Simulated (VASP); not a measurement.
# Sb (Pm-3n) in VASP: further runs

The runs below take Sb through single point, relaxation of cell and atoms, with r2SCAN.

Everything below comes from runs of VASP 6.6.1. Logs are shortened: lines on timing, memory, paths and dates and some standing lists are left out, and cuts for length are marked.

### Step 1. The cell of the first run

The structure is cubic, space group Pm-3n (No. 223). Conventional cell: a = 6.058 Å, b = 6.058 Å, c = 6.058 Å, α = 90.00°, β = 90.00°, γ = 90.00°. Within 4.5 Å of Sb (site symmetry m-3) lie 12 Sb at 3.39 Å. Within 4.0 Å of Sb (site symmetry -4m2) lie 14 Sb at 3.03 to 3.71 Å.

### Step 2. Single point, r2SCAN

Input file POSCAR:

```
Sb
1.0
    6.0575950573      0.0000000000      0.0000000000
    0.0000000000      6.0575950573      0.0000000000
    0.0000000000      0.0000000000      6.0575950573
Sb
8
Direct
    0.0000000000      1.0000000000      1.0000000000
    0.5000000000      0.5000000000      0.5000000000
    0.2500000000      0.0000000000      0.5000000000
    0.7500000000      0.0000000000      0.5000000000
    0.5000000000      0.2500000000      1.0000000000
    0.5000000000      0.7500000000      1.0000000000
    1.0000000000      0.5000000000      0.2500000000
    1.0000000000      0.5000000000      0.7500000000
```

Input file INCAR.step1:

```
PREC = Accurate
ENCUT = 520
ISMEAR = -1
SIGMA = 0.1
LREAL = False
LASPH = True
NELM = 80
NBANDS = 30
GGA = PE
ALGO = Normal
EDIFF = 1E-4
LWAVE = True
LCHARG = False
```

Input file INCAR.step2:

```
PREC = Accurate
ENCUT = 520
EDIFF = 1E-6
ISMEAR = -1
SIGMA = 0.1
LREAL = False
LASPH = True
NELM = 80
ALGO = Normal
ISIF = 2
LWAVE = False
LCHARG = True
METAGGA = R2SCAN
LMIXTAU = True
LELF = True
LVHAR = True
NBANDS = 30
ISTART = 1
```

Input file KPOINTS:

```
regular mesh
0
Gamma
  6 6 6
```

Potentials or basis: VASP PAW PBE potentials, release 64 (Sb).

Started as:

```bash
> cat potpaw_PBE.64/Sb/POTCAR > POTCAR
> cp INCAR.step1 INCAR
> mpirun -np 1 vasp_std > vasp.out
> cp INCAR.step2 INCAR
> mpirun -np 1 vasp_std > vasp.out
```

OUTCAR:

```text
PREC = Accurate
   ENCUT = 520
   EDIFF = 1E-6
   ISMEAR = -1
   LREAL = False
   LASPH = True
   NELM = 80
   ISIF = 2
   METAGGA = R2SCAN
   ISTART = 1

 ion  position               nearest neighbor table
   1  0.000  0.000  0.000-   3 3.39   4 3.39   5 3.39   6 3.39   7 3.39   8 3.39   3 3.39   4 3.39
                             7 3.39   8 3.39   5 3.39   6 3.39
   2  0.500  0.500  0.500-   3 3.39   4 3.39   5 3.39   6 3.39   7 3.39   8 3.39   5 3.39   6 3.39
                             3 3.39   4 3.39   7 3.39   8 3.39
   3  0.250  0.000  0.500-   4 3.03   4 3.03   1 3.39   1 3.39   2 3.39   2 3.39   8 3.71   5 3.71
                             5 3.71   6 3.71   6 3.71   7 3.71   8 3.71   7 3.71
   4  0.750  0.000  0.500-   3 3.03   3 3.03   1 3.39   1 3.39   2 3.39   2 3.39   8 3.71   5 3.71
                             5 3.71   6 3.71   6 3.71   7 3.71   8 3.71   7 3.71
   5  0.500  0.250  0.000-   6 3.03   6 3.03   1 3.39   2 3.39   2 3.39   1 3.39   8 3.71   4 3.71
                             3 3.71   4 3.71   3 3.71   7 3.71   7 3.71   8 3.71
   6  0.500  0.750  0.000-   5 3.03   5 3.03   1 3.39   2 3.39   2 3.39   1 3.39   8 3.71   4 3.71
                             3 3.71   4 3.71   3 3.71   7 3.71   7 3.71   8 3.71
   7  0.000  0.500  0.250-   8 3.03   8 3.03   1 3.39   2 3.39   1 3.39   2 3.39   3 3.71   4 3.71
                             5 3.71   3 3.71   4 3.71   6 3.71   5 3.71   6 3.71
   8  0.000  0.500  0.750-   7 3.03   7 3.03   1 3.39   2 3.39   1 3.39   2 3.39   3 3.71   4 3.71
                             5 3.71   3 3.71   4 3.71   6 3.71   5 3.71   6 3.71

  LATTYP: Found a simple cubic cell.
 ALAT       =     6.0575950573

  Lattice vectors:

 A1 = (   6.0575950573,   0.0000000000,   0.0000000000)
 A2 = (   0.0000000000,   6.0575950573,   0.0000000000)
 A3 = (   0.0000000000,   0.0000000000,   6.0575950573)

Analysis of symmetry for initial positions (statically):
=====================================================================
 Subroutine PRICEL returns:
 Original cell was already a primitive cell.

 Routine SETGRP: Setting up the symmetry group for a
 simple cubic supercell.

 Subroutine GETGRP returns: Found 48 space group operations
 (whereof 24 operations were pure point group operations)
 out of a pool of 48 trial point group operations.

The static configuration has the point symmetry T_h .
 The point group associated with its full space group is O_h .

Analysis of symmetry for dynamics (positions and initial velocities):
=====================================================================
 Subroutine PRICEL returns:
 Original cell was already a primitive cell.

 Routine SETGRP: Setting up the symmetry group for a
 simple cubic supercell.
[... 122 lines left out ...]
   TEBEG  =    0.0;   TEEND  =   0.0 temperature during run
   PSTRESS=    0.0 pullay stress
   NELECT =      40.0000    total number of electrons
   NUPDOWN=      -1.0000    fix difference up-down
   EMIN   =  10.00;   EMAX   =-10.00  energy-range for DOS
   EFERMI =   0.00;   METHOD = LEGACY
   ISMEAR =    -1;   SIGMA  =   0.10  broadening in eV -4-tet -1-fermi 0-gaus
   EFERMI_NEDOS =   21; number of points for ismear=-14 and -15
   IALGO  =     38    algorithm
   IMIX   =      4    mixing-type and parameters
     AMIX     =   0.40;   BMIX     =  1.00
     AMIX_MAG =   1.60;   BMIX_MAG =  1.00
  volume/ion in A,a.u.               =      27.79       187.50
  Fermi-wavevector in a.u.,A,eV,Ry     =   0.924261  1.746600 11.622889  0.854258
  Thomas-Fermi vector in A             =   2.049987
   LORBIT       =      0    0 simple, 1 ext, 2 COOP (PROOUT), +10 PAW based schemes
   METAGGA = R2SCAN    functional components
   LHFCALC =     F    Hartree Fock is set to
   AEXX    =    0.0000 exact exchange contribution
   IVDW    =     0    specifies the selected vdW correction
   LEPSILON=     F    determine dielectric tensor
   LRPA    =     F    only Hartree local field effects (RPA)
 non-spin polarized calculation
  energy-cutoff  :      520.00
  volume of cell :      222.28
 maximum number of plane-waves:      6031
 NGX is ok and might be reduce to    48

 number of electron      39.9999999 magnetization

 Free energy of the ion-electron system (eV)
  ---------------------------------------------------
  ext. energy  EPLUGINS =         0.00000000
  ---------------------------------------------------
  free energy    TOTEN  =      -201.41095198 eV

  energy without entropy =     -201.21499595  energy(sigma->0) =     -201.31297396

 E-fermi :   8.0945     XC(G=0): -10.6524

 val. band max:        8.0911974687   @ k =   0.3333   0.1667   0.1667
 cond. band min:       8.1096322999   @ k =   0.1667   0.1667   0.0000
 fundamental gap:      0.0184348313
 Fermi energy:         8.0945164454

 k-point     1 :       0.0000    0.0000    0.0000
  band No.  band energies     occupation
      1      -5.3057      2.00000
      2      -2.1999      2.00000
      3      -2.1999      2.00000
      4      -1.8934      2.00000
      5      -0.2812      2.00000
      6      -0.2812      2.00000
[... 649 lines left out ...]
     29       8.7885      0.00194
     30       8.7885      0.00194

------------------------ aborting loop because EDIFF is reached ----------------------------------------

  FORCE on cell =-STRESS in cart. coord.  units (eV):
  Direction    XX          YY          ZZ          XY          YZ          ZX
  --------------------------------------------------------------------------------------
  -------------------------------------------------------------------------------------
  Total       -0.3398062     -0.3398062     -0.3398062      0.0000000     -0.0000000      0.0000000
  in kB       -2.4492954     -2.4492954     -2.4492954      0.0000000     -0.0000000      0.0000000
  external PRESSURE =      -2.4492954 kB  Pullay stress =       0.0000000 kB

 VOLUME and BASIS-vectors are now :
 -----------------------------------------------------------------------------
  energy-cutoff  :      520.00
  volume of cell :      222.28
      direct lattice vectors                 reciprocal lattice vectors
     6.057595057  0.000000000  0.000000000     0.165082015  0.000000000  0.000000000
     0.000000000  6.057595057  0.000000000     0.000000000  0.165082015  0.000000000
     0.000000000  0.000000000  6.057595057     0.000000000  0.000000000  0.165082015

 POSITION                                       TOTAL-FORCE (eV/Angst)
 -----------------------------------------------------------------------------------
      0.00000      0.00000      0.00000        -0.000000     -0.000000     -0.000000
      3.02880      3.02880      3.02880        -0.000000     -0.000000     -0.000000
      1.51440      0.00000      3.02880        -0.000000      0.000000     -0.000000
      4.54320      0.00000      3.02880         0.000000      0.000000      0.000000
      3.02880      1.51440      0.00000         0.000000      0.000000      0.000000
      3.02880      4.54320      0.00000         0.000000     -0.000000     -0.000000
      0.00000      3.02880      1.51440        -0.000000      0.000000     -0.000000
      0.00000      3.02880      4.54320        -0.000000     -0.000000      0.000000
 -----------------------------------------------------------------------------------
    total drift:                               -0.000000     -0.000000      0.000000

  FREE ENERGIE OF THE ION-ELECTRON SYSTEM (eV)
  ---------------------------------------------------
  free  energy   TOTEN  =      -201.4109519780 eV

  energy  without entropy=     -201.2149959517  energy(sigma->0) =     -201.31297396
```

OSZICAR.step1:

```text
N       E                     dE             d eps       ncg     rms          rms(c)
DAV:   1     0.196434360058E+03    0.19643E+03   -0.13409E+04  1200   0.106E+03
DAV:   2    -0.145769563731E+02   -0.21101E+03   -0.20516E+03  1470   0.178E+02
DAV:   3    -0.298691303303E+02   -0.15292E+02   -0.14778E+02  1456   0.507E+01
DAV:   4    -0.302138947786E+02   -0.34476E+00   -0.33888E+00  1414   0.739E+00
DAV:   5    -0.302181720947E+02   -0.42773E-02   -0.42719E-02  1444   0.993E-01    0.475E+00
DAV:   6    -0.301799816698E+02    0.38190E-01   -0.25291E-02  1396   0.645E-01    0.267E+00
DAV:   7    -0.301618671944E+02    0.18114E-01   -0.39591E-02  1292   0.801E-01    0.115E-01
DAV:   8    -0.301619825254E+02   -0.11533E-03   -0.17541E-03  1432   0.173E-01    0.926E-02
DAV:   9    -0.301620349606E+02   -0.52435E-04   -0.17002E-04   748   0.651E-02
   1 F= -.30162035E+02 E0= -.30059680E+02  d E =-.204709E+00
```

Run time: 4.9 min. Hardware: 1 thread of AMD EPYC 9R45 (Zen 5), shared host; peak memory 0.37 GiB.

Results:

```
Free energy            : -201.4110 eV
Pressure               : -0.2 GPa
Band gap on the k mesh : zero (bands 20 and 21 overlap by 0.56 eV)
```

Levels at points of the mesh, in eV from the Fermi level:
```csv
k point,band 18,band 19,band 20,band 21,band 22,band 23
"(0.00, 0.00, 0.00)",-1.70,-1.70,-1.70,0.77,0.77,0.77
"(0.50, 0.00, 0.00)",-1.36,-0.77,-0.77,0.27,0.27,1.18
"(0.50, 0.50, 0.00)",-1.32,-0.60,-0.29,0.46,0.51,1.23
"(0.50, 0.50, 0.50)",0.03,0.03,0.03,0.03,0.03,0.06
```

Caveat: the PAW data sets were made with another functional, which shifts forces and pressure a little; spin-orbit coupling is left out, which moves the levels of the heavy elements.

### Step 3. Single point, r2SCAN

POSCAR is that of step 2.

INCAR.step1 is that of step 2.

INCAR.step2 is that of step 2.

KPOINTS is that of step 2.

Potentials or basis: VASP PAW PBE potentials, release 64 (Sb).

Started as:

```bash
> cat potpaw_PBE.64/Sb/POTCAR > POTCAR
> cp INCAR.step1 INCAR
> mpirun -np 1 vasp_std > vasp.out
> cp INCAR.step2 INCAR
> mpirun -np 1 vasp_std > vasp.out
```

Run time: 3.8 min. Hardware: 1 thread of Intel Xeon 6975P-C (Granite Rapids), shared host; peak memory 0.4 GiB.

Results (log left out):

* Free energy: -201.4110 eV
* Pressure: -0.2 GPa
* Band gap on the k mesh: zero (bands 20 and 21 overlap by 0.56 eV)

Levels at points of the mesh, in eV from the Fermi level:
| k point | band 18 | band 19 | band 20 | band 21 | band 22 | band 23 |
| --- | --- | --- | --- | --- | --- | --- |
| (0.00, 0.00, 0.00) | -1.70 | -1.70 | -1.70 | 0.77 | 0.77 | 0.77 |
| (0.50, 0.00, 0.00) | -1.36 | -0.77 | -0.77 | 0.27 | 0.27 | 1.18 |
| (0.50, 0.50, 0.00) | -1.32 | -0.60 | -0.29 | 0.46 | 0.51 | 1.23 |
| (0.50, 0.50, 0.50) | 0.03 | 0.03 | 0.03 | 0.03 | 0.03 | 0.06 |

Caveat: the PAW data sets were made with another functional, which shifts forces and pressure a little; spin-orbit coupling is left out, which moves the levels of the heavy elements.

### Step 4. Relaxation of cell and atoms, r2SCAN

This run uses another cell than the first one, of 27.18 Å³/atom.

Input file POSCAR:

```
Sb
1.0
    6.0135035706      0.0000000000      0.0000000000
    0.0000000000      6.0135035706      0.0000000000
    0.0000000000      0.0000000000      6.0135035706
Sb
8
Direct
    0.0000000000      0.0000000000      0.0000000000
    0.5000000000      0.5000000000      0.5000000000
    0.2500000000      0.0000000000      0.5000000000
    0.7500000000      0.0000000000      0.5000000000
    0.5000000000      0.2500000000      0.0000000000
    0.5000000000      0.7500000000      0.0000000000
    0.0000000000      0.5000000000      0.2500000000
    0.0000000000      0.5000000000      0.7500000000
```

Input file INCAR.step1:

```
PREC = Accurate
ENCUT = 600
ISMEAR = -1
SIGMA = 0.1
LREAL = F
LASPH = T
NELM = 60
GGA = PE
ALGO = Normal
EDIFF = 1E-4
LWAVE = T
LCHARG = F
```

Input file INCAR.step2:

```
PREC = Accurate
ENCUT = 600
EDIFF = 1E-6
ISMEAR = -1
SIGMA = 0.1
LREAL = F
LASPH = T
NELM = 60
ALGO = Normal
ISIF = 3
LWAVE = F
LCHARG = F
METAGGA = R2SCAN
LMIXTAU = T
IBRION = 2
NSW = 80
EDIFFG = -0.01
ISTART = 1
```

Input file KPOINTS:

```
regular mesh
0
Gamma
  4 4 4
```

Started as:

```bash
> cat potpaw_PBE.64/Sb/POTCAR > POTCAR
> cp INCAR.step1 INCAR
> mpirun -np 1 vasp_std > vasp.out
> cp INCAR.step2 INCAR
> mpirun -np 1 vasp_std > vasp.out
```

Run time: 4.7 min. Hardware: 1 thread of Intel Xeon 6975P-C (Granite Rapids), shared host; peak memory 0.38 GiB.

The run converged. Its results:

| Property | Result |
| --- | --- |
| Free energy | -201.3442 eV |
| Relaxed volume | 27.73 Å³/atom |
| Relaxed cell | a = 6.054 Å, b = 6.054 Å, c = 6.054 Å, α = 90.00°, β = 90.00°, γ = 90.00° |
| Space group after relaxing (to 0.1 Å) | Pm-3n (No. 223) |
| Energy gained by relaxing | 2.0 meV/atom |
| Ionic steps | 3 |
| Pressure after relaxing | 0.0 GPa |
| Band gap on the k mesh | zero (bands 20 and 21 overlap by 0.17 eV) |

The path:
| step | energy change (eV) | largest force (eV/Å) | pressure (GPa) | volume (Å³) |
| --- | --- | --- | --- | --- |
| 1 | 0.0000 | 0.0000 | 1.22 | 217.46 |
| 2 | -0.0126 | 0.0000 | -0.54 | 224.03 |
| 3 | -0.0163 | 0.0000 | 0.00 | 221.85 |

Final structure:
```cif
data_structure
_symmetry_space_group_name_H-M 'P 1'
_symmetry_Int_Tables_number 1
_cell_length_a 6.0537
_cell_length_b 6.0537
_cell_length_c 6.0537
_cell_angle_alpha 90.000
_cell_angle_beta 90.000
_cell_angle_gamma 90.000
_cell_volume 221.85
loop_
_atom_site_label
_atom_site_type_symbol
_atom_site_fract_x
_atom_site_fract_y
_atom_site_fract_z
_atom_site_occupancy
Sb1 Sb 0.00000 0.00000 0.00000 1
Sb2 Sb 0.50000 0.50000 0.50000 1
Sb3 Sb 0.25000 0.00000 0.50000 1
Sb4 Sb 0.75000 0.00000 0.50000 1
Sb5 Sb 0.50000 0.25000 0.00000 1
Sb6 Sb 0.50000 0.75000 0.00000 1
Sb7 Sb 0.00000 0.50000 0.25000 1
Sb8 Sb 0.00000 0.50000 0.75000 1
```

Levels at points of the mesh, in eV from the Fermi level:
```tsv
k point	band 17	band 18	band 19	band 20	band 21	band 22	band 23	band 24
(0.00, 0.00, 0.00)	-2.36	-1.69	-1.69	-1.69	0.78	0.78	0.78	1.31
(0.50, 0.00, 0.00)	-1.35	-1.35	-0.76	-0.76	0.29	0.29	1.21	1.21
(0.50, 0.50, 0.00)	-1.31	-1.31	-0.58	-0.27	0.48	0.53	1.26	1.26
(0.50, 0.50, 0.50)	0.05	0.05	0.05	0.05	0.05	0.05	0.08	0.08
```

Caveat: the highest band is partly filled, so the run has too few bands; the PAW data sets were made with another functional, which shifts forces and pressure a little; spin-orbit coupling is left out, which moves the levels of the heavy elements.

[end of part 1 of 2]

The gap in the log of VASP goes by the Fermi energy; the results here count the filled bands.